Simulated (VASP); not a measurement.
# GaN (R3m) in VASP: further runs, part 2 of 3

VASP 6.6.1. Earlier steps stand in the parts before.

## (4) Single point, PBE

Input file INCAR:

```
PREC = Accurate
ENCUT = 520
EDIFF = 1E-6
ISMEAR = 0
SIGMA = 0.05
LREAL = False
LASPH = True
NELM = 100
ALGO = Normal
ISIF = 2
LWAVE = False
LCHARG = False
GGA = PE
NBANDS = 16
```

Input file KPOINTS:

```
regular mesh
0
Gamma
  12 12 12
```

Input file POSCAR:

```
GaN
1.0
   -0.7190421021      1.9773657807      1.9773657807
    1.9773657807     -0.7190421021      1.9773657807
    1.9773657807      1.9773657807     -0.7190421021
Ga N
1 1
Direct
    0.0000000000      0.0000000000      0.0000000000
    0.7500000000      0.7500000000      0.7500000000
```

Potentials or basis: VASP PAW PBE potentials, release 64 (Ga_d, N).

Started as:

```
$ cat potpaw_PBE.64/Ga_d/POTCAR potpaw_PBE.64/N/POTCAR > POTCAR
$ mpirun -np 1 vasp_std > vasp.out
```

OUTCAR:

```text
PREC = Accurate
   ENCUT = 520
   EDIFF = 1E-6
   ISMEAR = 0
   LREAL = False
   LASPH = True
   NELM = 100
   ISIF = 2
   GGA = PE

 ion  position               nearest neighbor table
   1  0.000  0.000  0.000-   2 1.40   2 2.25   2 2.25   2 2.25
   2  0.750  0.750  0.750-   1 1.40   1 2.25   1 2.25   1 2.25

  LATTYP: Found a trigonal (rhomboedric) cell.
 ALAT       =     2.8873815830
 COS(alpha) =     0.1279069767

  Lattice vectors:

 A1 = (  -0.7190421021,   1.9773657807,   1.9773657807)
 A2 = (   1.9773657807,  -0.7190421021,   1.9773657807)
 A3 = (   1.9773657807,   1.9773657807,  -0.7190421021)

Analysis of symmetry for initial positions (statically):
=====================================================================
 Subroutine PRICEL returns:
 Original cell was already a primitive cell.

 Routine SETGRP: Setting up the symmetry group for a
 trigonal (rhombohedral) supercell.

 Subroutine GETGRP returns: Found  6 space group operations
 (whereof  6 operations were pure point group operations)
 out of a pool of 12 trial point group operations.

The static configuration has the point symmetry C_3v.

Analysis of symmetry for dynamics (positions and initial velocities):
=====================================================================
 Subroutine PRICEL returns:
 Original cell was already a primitive cell.

 Routine SETGRP: Setting up the symmetry group for a
 trigonal (rhombohedral) supercell.

 Subroutine GETGRP returns: Found  6 space group operations
 (whereof  6 operations were pure point group operations)
 out of a pool of 12 trial point group operations.

The dynamic configuration has the point symmetry C_3v.

 Subroutine INISYM returns: Found  6 space group operations
 (whereof  6 operations are pure point group operations),
 and found     1 'primitive' translations
[... 105 lines left out ...]
   PSTRESS=    0.0 pullay stress
   NELECT =      18.0000    total number of electrons
   NUPDOWN=      -1.0000    fix difference up-down
   EMIN   =  10.00;   EMAX   =-10.00  energy-range for DOS
   EFERMI =   0.00;   METHOD = LEGACY
   ISMEAR =     0;   SIGMA  =   0.05  broadening in eV -4-tet -1-fermi 0-gaus
   EFERMI_NEDOS =   21; number of points for ismear=-14 and -15
   IALGO  =     38    algorithm
   IMIX   =      4    mixing-type and parameters
     AMIX     =   0.40;   BMIX     =  1.00
     AMIX_MAG =   1.60;   BMIX_MAG =  1.00
  volume/ion in A,a.u.               =      11.76        79.38
  Fermi-wavevector in a.u.,A,eV,Ry     =   1.497337  2.829557 30.504523  2.242019
  Thomas-Fermi vector in A             =   2.609238
   LORBIT       =      0    0 simple, 1 ext, 2 COOP (PROOUT), +10 PAW based schemes
   GGA     = PE    functional components
   LHFCALC =     F    Hartree Fock is set to
   AEXX    =    0.0000 exact exchange contribution
   IVDW    =     0    specifies the selected vdW correction
   LEPSILON=     F    determine dielectric tensor
   LRPA    =     F    only Hartree local field effects (RPA)
 non-spin polarized calculation
 Gauss-broadening in eV      SIGMA  =   0.05
  energy-cutoff  :      520.00
  volume of cell :       23.53
 maximum number of plane-waves:       650
 NGX is ok and might be reduce to    24
   NGX = 11   NGY = 11   NGZ = 11

 number of electron      18.0000010 magnetization

 Free energy of the ion-electron system (eV)
  ---------------------------------------------------
  ext. energy  EPLUGINS =         0.00000000
  ---------------------------------------------------
  free energy    TOTEN  =        -5.76103905 eV

  energy without entropy =       -5.76093976  energy(sigma->0) =       -5.76098940

 E-fermi :   5.3203     XC(G=0): -11.4440

 val. band max:        5.2572474161   @ k =  -0.3333   0.3333   0.0000
 cond. band min:       5.7268837491   @ k =   0.0833   0.0000   0.0000
 fundamental gap:      0.4696363330
 Fermi energy:         5.3202719772

 k-point     1 :       0.0000    0.0000    0.0000
  band No.  band energies     occupation
      1     -12.8048      2.00000
      2      -9.5318      2.00000
      3      -9.5318      2.00000
      4      -8.7862      2.00000
      5      -8.7862      2.00000
      6      -8.5443      2.00000
[... 433 lines left out ...]
      3      -9.2244      2.00000
      4      -8.8881      2.00000
      5      -8.8295      2.00000
      6      -7.0299      2.00000
[... 8 lines left out ...]
     15      22.3565      0.00000
     16      25.4757      0.00000

 [... further k-points ...]
[... 5 lines left out ...]
  --------------------------------------------------------------------------------------
  -------------------------------------------------------------------------------------
  Total       13.0908247     13.0908247     13.0908247     15.0846931     15.0846931     15.0846931
  in kB      891.5374231    891.5374231    891.5374231   1027.3278259   1027.3278259   1027.3278259
  external PRESSURE =     891.5374231 kB  Pullay stress =       0.0000000 kB

 VOLUME and BASIS-vectors are now :
 -----------------------------------------------------------------------------
  energy-cutoff  :      520.00
  volume of cell :       23.53
      direct lattice vectors                 reciprocal lattice vectors
    -0.719042102  1.977365781  1.977365781    -0.144224800  0.226638972  0.226638972
     1.977365781 -0.719042102  1.977365781     0.226638972 -0.144224800  0.226638972
     1.977365781  1.977365781 -0.719042102     0.226638972  0.226638972 -0.144224800

 POSITION                                       TOTAL-FORCE (eV/Angst)
 -----------------------------------------------------------------------------------
      0.00000      0.00000      0.00000        15.636478     15.636478     15.636478
      2.42677      2.42677      2.42677       -15.636478    -15.636478    -15.636478
 -----------------------------------------------------------------------------------
    total drift:                                0.000014      0.000014      0.000014

  FREE ENERGIE OF THE ION-ELECTRON SYSTEM (eV)
  ---------------------------------------------------
  free  energy   TOTEN  =        -5.7610390462 eV

  energy  without entropy=       -5.7609397582  energy(sigma->0) =       -5.76098940
```

stdout:

```text
POSCAR found type information on POSCAR GaN
 POSCAR found :  2 types and       2 ions
 scaLAPACK will be used
 LDA part: xc-table for (Slater+PW92), standard interpolation
 POSCAR, INCAR and KPOINTS ok, starting setup
 FFT: planning ... GRIDC
 FFT: planning ... GRID_SOFT
 FFT: planning ... GRID
 WAVECAR not read
 entering main loop
```

It took 48 s on 1 thread of Intel Xeon Platinum 8259CL at 2.50GHz (Skylake/Cascade Lake), shared host; peak memory 0.19 GiB.

Results:

* Free energy: -5.7610 eV
* Pressure: 89.2 GPa
* Largest force: 27.083 eV/Å
* Band gap on the k mesh: zero (band 9 reaches 5.26 eV, above the bottom of band 10 at 5.23 eV)

Forces on the atoms (eV/Å):
```
Ga   15.636  15.636  15.636
N   -15.636 -15.636 -15.636
```

Caveat: forces of over 1 eV/Å act on the atoms, so gaps and moduli don't describe the material at rest.

(Part 2 of 3 ends here.)
